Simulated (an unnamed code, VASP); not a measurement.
# One calculation of ScCd, two programs

```
Sc Cd
1.0
     3.34031    0.00000    0.00000
     0.00000    3.34031    0.00000
     0.00000    0.00000    3.34031
Sc Cd
1 1
Direct
  0.50000 0.50000 0.50000
  0.00000 0.00000 0.00000
```

Alike in both runs: task single point; functional LDA; k mesh 10 × 10 × 10; occupations fermi-dirac, width 0.05 eV; no spin polarisation.

```csv
,VASP,unnamed code
version,VASP 6.6.1,unnamed code
potentials or method,"VASP PAW LDA potentials, release 64 (Sc_sv, Cd), cutoff 500 eV","all-electron LAPW, scalar-relativistic"
```

The unnamed code gave:

```
gap on the k mesh at the Fermi level (eV) : none
pressure (GPa)                            : 8.9
```

Q: Estimate VASP's values.

A: gap on the k mesh at the Fermi level (eV): none; pressure (GPa): 9.4.

LDA's correlation is that of Perdew and Zunger in VASP and of Perdew and Wang (1992) in the unnamed code. A gap of «none» marks a metal or a gap that the smearing closes. The unnamed code ran all-electron here, and VASP with PAW potentials.

How long it took:

- unnamed code: 4.3 s of wall time on 1 thread of an AMD EPYC 9R45 (Zen 5), started by `dft run input.yaml --threads 1 --pin off --max-ram 2048MiB --backend cpu --events-out ev --progress --plain --runs-dir out`.

Each run was timed once on a shared host, so it is rough. A time includes anything else that the run computed. The unnamed code was a development build.
